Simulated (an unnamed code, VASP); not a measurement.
Ga3As in VASP and in the unnamed code

Contents of INCAR:

```
SYSTEM = Ga3As
PREC     = Accurate       ! precision mode
ENCUT    = 600            ! plane-wave cutoff, eV
EDIFF    = 1E-7           ! SCF threshold, eV
ISMEAR   = 0              ! smearing method
SIGMA    = 0.1            ! smearing width, eV
LREAL    = .FALSE.        ! projectors in reciprocal space
LASPH    = .TRUE.         ! aspherical terms in the spheres
NELM     = 80             ! most SCF steps
ALGO     = Fast           ! electronic algorithm
ISIF     = 3              ! what is computed and relaxed
LWAVE    = .FALSE.        ! write WAVECAR
LCHARG   = .FALSE.        ! write CHGCAR
GGA      = PE             ! functional
IBRION   = 2              ! ionic algorithm
NSW      = 90             ! ionic steps
EDIFFG   = -0.04          ! ionic threshold
```

Contents of KPOINTS:

```
Automatic mesh
0
G
  6 6 4
  0 0 0
```

Contents of POSCAR:

```
Ga3As
1.0
    3.8533919500      0.0000000000      0.0000000000
   -1.9266959800      3.3371353200      0.0000000000
    0.0000000000      0.0000000000      6.9398003900
Ga As
3 1
Direct
    0.3333333300      0.6666666700      0.0000000000
    0.6666666700      0.3333333300      0.0000000000
    0.0000000000      0.0000000000      0.0000000000
    0.0000000000      0.0000000000      0.5000000000
```

Input for the unnamed code:

```yaml
crystal:
  lattice:
    - [3.85339195, 0.0, 0.0]
    - [-1.92669598, 3.33713532, 0.0]
    - [0.0, 0.0, 6.93980039]
  atoms:
    - { symbol: Ga, position: [0.33333333, 0.66666667, 0.0] }
    - { symbol: Ga, position: [0.66666667, 0.33333333, 0.0] }
    - { symbol: Ga, position: [0.0, 0.0, 0.0] }
    - { symbol: As, position: [0.0, 0.0, 0.5] }
basis:
  ecutwfc: 420
kpoints:
  mp_grid: { grid: [6, 6, 4] }
hamiltonian:
  xc: pbe
scf:
  occupations: { method: gaussian, width: 0.1 }
  lower_state_search: "off"
output:
  forces: true
  stress: true
  eigenvalues: true
relax:
  adjacent_minimum: "off"
  f_tol: 0.04
  max_steps: 70
  cell: { stress_tol: 0.4 }
```

Alike in both runs: task relaxation of cell and atoms; functional PBE; k mesh 6 × 6 × 4; occupations gaussian, width 0.1 eV; no spin polarisation.

```csv
,VASP,unnamed code
version,VASP 6.6.1,unnamed code
potentials or method,"VASP PAW PBE potentials, release 64 (Ga_d, As)","scalar-relativistic, plane waves, PAW"
plane-wave cutoff (eV),600,420
valence electrons in the cell,44,54
```

```csv
,VASP,unnamed code,unnamed code less VASP
"gap on the k mesh at the Fermi level, each at its own relaxed structure (eV)",none,none,-
relaxed volume (Å³/atom),25.87,25.81,-0.054
relaxed length of the cell vector where the two differ most in proportion (Å),4.988,4.976,-0.0123
```

A gap of «none» marks a metal or a gap that the smearing closes. VASP's potentials hold 44 valence electrons a cell and the unnamed code's 54, so a difference there can come from the potentials and not from the codes.

Noted on VASP's run: the volume moved by over 15 %.

Cost of the runs:

- unnamed code: 68 s of wall time on 1 thread of an Intel Xeon Platinum 8259CL (Skylake/Cascade Lake), started by `dft run input.yaml --threads 1 --pin off --max-ram 2560MiB --backend cpu --events-out ev --progress --plain --runs-dir out`.

Each run was timed once on a host shared with other jobs, which can slow it. The unnamed code's time covers its whole relaxation, of 15 steps. The unnamed code was a development build.
